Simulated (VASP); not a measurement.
Crystal: NbAs.

```xyz
4
Lattice="-1.7363 1.7363 5.8797 1.7363 -1.7363 5.8797 1.7363 1.7363 -5.8797" Properties=species:S:1:pos:R:3 pbc="T T T"
Nb    0.0000    0.0000   -0.0126
Nb    0.0000    1.7363    2.9273
As    0.0000    0.0000    4.9045
As    1.7363    0.0000    1.9646
```

* Program: VASP 6.6.1
* Task: relaxation of cell and atoms
* Functional: LDA
* Potentials or basis: VASP PAW LDA potentials, release 64 (Nb_sv, As)
* Cutoff: 600 eV
* k mesh: 10 × 10 × 10
* Occupations: fermi-dirac, width 0.02 eV
* Spin: no spin polarisation

At the start: pressure -8.3 GPa; volume 17.73 Å³/atom.

How do energy, volume and symmetry change on relaxing?

Over 11 steps the energy falls by 22.8 meV/atom and the volume is 16.87 Å³/atom (-4.8 %); space group I4_1md (No. 109, to 0.1 Å) before and after.

The path:
```tsv
step	energy change (eV)	largest force (eV/Å)	pressure (GPa)	volume (Å³)
1	0.0000	0.0066	-8.26	70.90
2	0.2295	0.0285	19.68	61.93
3	-0.0905	0.0071	-0.29	67.62
4	-0.0906	0.0076	-0.03	67.54
5	-0.0906	0.0079	0.16	67.47
6	-0.0909	0.0225	-0.30	67.61
7	-0.0909	0.0211	-0.28	67.60
8	-0.0911	0.0199	0.03	67.48
9	-0.0911	0.0207	0.02	67.48
10	-0.0911	0.0207	0.01	67.49
11	-0.0912	0.0023	0.00	67.49
```

Final structure:
```
Nb As
1.0
    -1.71000    1.71000    5.76978
     1.71000   -1.71000    5.76978
     1.71000    1.71000   -5.76978
Nb As
2 2
Direct
  0.99877 0.99877 0.00000
  0.74877 0.24877 0.50000
  0.41723 0.41723 0.00000
  0.16723 0.66723 0.50000
```

Time and hardware: the LDA cell relaxation behind this (4 atoms in its input) took 65 min (wall time) on one MPI rank of Intel Xeon Platinum 8259CL (Skylake/Cascade Lake). The command was `mpirun -np 1 vasp_std > vasp.out`. The host was shared, so the time is rough.
